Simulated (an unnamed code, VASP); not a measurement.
## Ir: VASP beside the unnamed code

Contents of INCAR:

```
SYSTEM = Ir
PREC = Accurate ; ENCUT = 520
EDIFF = 1E-7 ; ISMEAR = 0
SIGMA = 0.15 ; LREAL = .False.
LASPH = .True. ; NELM = 80
ALGO = Normal ; ISIF = 2
LWAVE = .False. ; LCHARG = .False.
NBANDS = 10
```

File KPOINTS:

```
regular mesh
0
Gamma
  22 22 22
  0 0 0
```

File POSCAR:

```
Ir
1.0
    0.0000000000      2.1671141334      1.4729874765
    2.1671141334      0.0000000000      1.4729874765
    2.1671141334      2.1671141334      0.0000000000
Ir
1
Direct
    0.0000000000      0.0000000000      0.0000000000
```

Input for the unnamed code:

```yaml
crystal:
  lattice:
    - [0.0, 2.1671141334, 1.4729874765]
    - [2.1671141334, 0.0, 1.4729874765]
    - [2.1671141334, 2.1671141334, 0.0]
  atoms:
    - { symbol: Ir, position: [0.0, 0.0, 0.0] }
basis:
  ecutwfc: 420
kpoints:
  mp_grid: { grid: [22, 22, 22] }
hamiltonian:
  xc: lda
  pseudopotentials: { kind: paw, paw: { folder: soft_1 } }
scf:
  occupations: { method: gaussian, width: 0.15 }
output:
  forces: true
  stress: true
  eigenvalues: true
```

Alike in both runs: task single point; functional LDA; k mesh 22 × 22 × 22; occupations gaussian, width 0.15 eV; no spin polarisation.

|  | VASP | unnamed code |
| --- | --- | --- |
| version | VASP 6.6.1 | unnamed code |
| potentials or method | VASP PAW LDA potentials, release 64 (Ir), cutoff 520 eV | scalar-relativistic, plane waves, PAW |
| valence electrons in the cell | 9 | 17 |

```tsv
	VASP	unnamed code	unnamed code less VASP
gap on the k mesh at the Fermi level (eV)	none	none	-
pressure (GPa)	15.7	13.0	-2.70
traceless stress, the component that is largest in VASP (GPa)	-16.56	-17.04	-0.477
```

LDA's correlation is that of Perdew and Zunger in VASP and of Perdew and Wang (1992) in the unnamed code. A gap of «none» marks a metal or a gap that the smearing closes. VASP's potentials hold 9 valence electrons a cell and the unnamed code's 17, so a difference there can come from the potentials and not from the codes.

Spin-orbit coupling is off throughout.

Time and hardware:

- unnamed code: 7.6 s of wall time on 1 thread of an Intel Xeon Platinum 8223CL (Skylake/Cascade Lake), started by `dft run input.yaml --threads 1 --pin off --max-ram 2048MiB --backend cpu --events-out ev --progress --plain --runs-dir out`.

Each time is that of a single run on a shared host, so it is rough. A time includes anything else that the run computed. The unnamed code was a development build.
